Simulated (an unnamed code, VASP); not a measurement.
# SbMo2: VASP beside the unnamed code

The input INCAR:

```
ALGO = Normal ; EDIFF = 1E-7
EDIFFG = -0.01 ; ENCUT = 500
GGA = PE ; GGA_COMPAT = F
IBRION = 2 ; ISIF = 3
ISMEAR = 0 ; LASPH = T
LCHARG = F ; LREAL = F
LWAVE = F ; NELM = 120
NELMIN = 4 ; NSW = 100
PREC = Accurate ; SIGMA = 0.1
```

The input KPOINTS:

```
k-points
0
Gamma
  8 8 8
```

File POSCAR:

```
SbMo2
1.0
    5.7439522854      0.0000000000      0.0000000000
    0.0000000000      5.7439522854      0.0000000000
    0.0000000000      0.0000000000      5.7439522854
Sb Mo
2 4
Direct
    0.0000000000      0.0000000000      0.0000000000
    0.5000000000      0.5000000000      0.5000000000
    0.2500000000      0.2500000000      0.2500000000
    0.2500000000      0.7500000000      0.7500000000
    0.7500000000      0.7500000000      0.2500000000
    0.7500000000      0.2500000000      0.7500000000
```

Input for the unnamed code:

```yaml
crystal:
  lattice:
    - [5.7439522854, 0.0, 0.0]
    - [0.0, 5.7439522854, 0.0]
    - [0.0, 0.0, 5.7439522854]
  atoms:
    - { symbol: Sb, position: [0.0, 0.0, 0.0] }
    - { symbol: Sb, position: [0.5, 0.5, 0.5] }
    - { symbol: Mo, position: [0.25, 0.25, 0.25] }
    - { symbol: Mo, position: [0.25, 0.75, 0.75] }
    - { symbol: Mo, position: [0.75, 0.75, 0.25] }
    - { symbol: Mo, position: [0.75, 0.25, 0.75] }
basis:
  ecutwfc: 420
kpoints:
  mp_grid: { grid: [8, 8, 8] }
hamiltonian:
  xc: pbe
scf:
  occupations: { method: gaussian, width: 0.1 }
output:
  forces: true
  stress: true
  eigenvalues: true
relax:
  adjacent_minimum: "off"
  f_tol: 0.01
  max_steps: 80
  cell: { stress_tol: 0.05 }
```

Alike in both runs: task relaxation of cell and atoms; functional PBE; k mesh 8 × 8 × 8; occupations gaussian, width 0.1 eV; no spin polarisation.

|  | VASP | unnamed code |
| --- | --- | --- |
| version | VASP 6.6.1 | unnamed code |
| potentials or method | VASP PAW PBE potentials, release 64 (Sb, Mo_sv) | scalar-relativistic, plane waves, PAW |
| plane-wave cutoff (eV) | 500 | 420 |
| valence electrons in the cell | 66 | 86 |

The unnamed code gave:

- gap on the k mesh at the Fermi level, each at its own relaxed structure (eV): none
- relaxed volume (Å³/atom): 31.64
- relaxed length of the cell vector where the two differ most in proportion (Å): 5.747

**Question.** Estimate VASP's values.

**Answer.** gap on the k mesh at the Fermi level, each at its own relaxed structure (eV): none; relaxed volume (Å³/atom): 31.59; relaxed length of the cell vector where the two differ most in proportion (Å): 5.744.

A gap of «none» marks a metal or a gap that the smearing closes. VASP's potentials hold 66 valence electrons a cell and the unnamed code's 86, so a difference there can come from the potentials and not from the codes.

Neither program's run includes spin-orbit coupling. Noted on VASP's run: the relaxation stopped at its first step, so nothing moved.

Run times:

|  | VASP | unnamed code |
| --- | --- | --- |
| wall time | not given | 115 s |
| run on | 1 core | 1 thread |
| processor | Intel Xeon Platinum 8559C (Emerald Rapids) | AMD EPYC 7R43 (Zen 3) |
| launch command | `mpirun -np 1 vasp_std > vasp.out` | `dft run input.yaml --threads 1 --pin off --max-ram 2560MiB --backend cpu --events-out ev --progress --plain --runs-dir out` |

Each run was timed once on a host shared with other jobs, which can slow it. The unnamed code's time covers its whole relaxation, of 4 steps. The unnamed code was a development build.
